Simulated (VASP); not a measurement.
Set up this calculation in VASP 6.6.1, as the native input.

| Item | Value |
| --- | --- |
| Task | single point |
| Functional | PBE |
| Potentials or basis | VASP PAW PBE potentials, release 64 (Sn_d, O) |
| Cutoff | 520 eV |
| k mesh | 6 × 6 × 8 |
| Occupations | gaussian, width 0.05 eV |
| Spin | no spin polarisation |
| Dipole correction | no |
| Further INCAR settings | ALGO = Normal; EDIFF = 1e-06; NBANDS = 35 |

The structure of SnO2 lies in POSCAR:

```
SnO2
1.0
    4.9075720859      0.0000000000      0.0000000000
    0.0000000000      4.9075859756      0.0000000000
    0.0000000000      0.0000000000      3.1334847768
Sn O
2 4
Direct
    0.5000000000      0.5000000000      0.5000000000
    0.0000000000      0.0000000000      0.0000000000
    0.3138957232      0.3139536156      0.0000000000
    0.8138957232      0.1860463844      0.5000000000
    0.1861042768      0.8139536156      0.5000000000
    0.6861042768      0.6860463844      0.0000000000
```

This cell differs from its parent crystal: atoms shifted along a free coordinate, c/a of the conventional cell at fixed volume 0.6385.

The input as run:

INCAR

```
SYSTEM = SnO2
ALGO = Normal ; EDIFF = 1E-6
ENCUT = 520 ; GGA = PE
ISIF = 2 ; ISMEAR = 0
LASPH = .True. ; LCHARG = .False.
LREAL = .False. ; LWAVE = .False.
NBANDS = 35 ; NELM = 80
PREC = Accurate ; SIGMA = 0.05
```

KPOINTS

```
k-points
0
Gamma
  6 6 8
  0 0 0
```

Potentials or basis: VASP PAW PBE potentials, release 64 (Sn_d, O).

The run is started by

```bash
$ cat potpaw_PBE.64/Sn_d/POTCAR potpaw_PBE.64/O/POTCAR > POTCAR
$ mpirun -np 1 vasp_std > vasp.out
```

It gave:

* Pressure: 6.0 GPa
* Largest force: 1.201 eV/Å
* Band gap on the k mesh: 1.11 eV

Caveat: the stress differs along the axes, from 2 to 14 GPa; spin-orbit coupling is left out, which moves the levels of the heavy elements; forces of over 1 eV/Å act on the atoms, so gaps and moduli don't describe the material at rest.

It took 70 s on 1 thread of AMD EPYC 9R45 96-Core Processor (Zen 5) (shared host), peak memory 0.26 GiB.
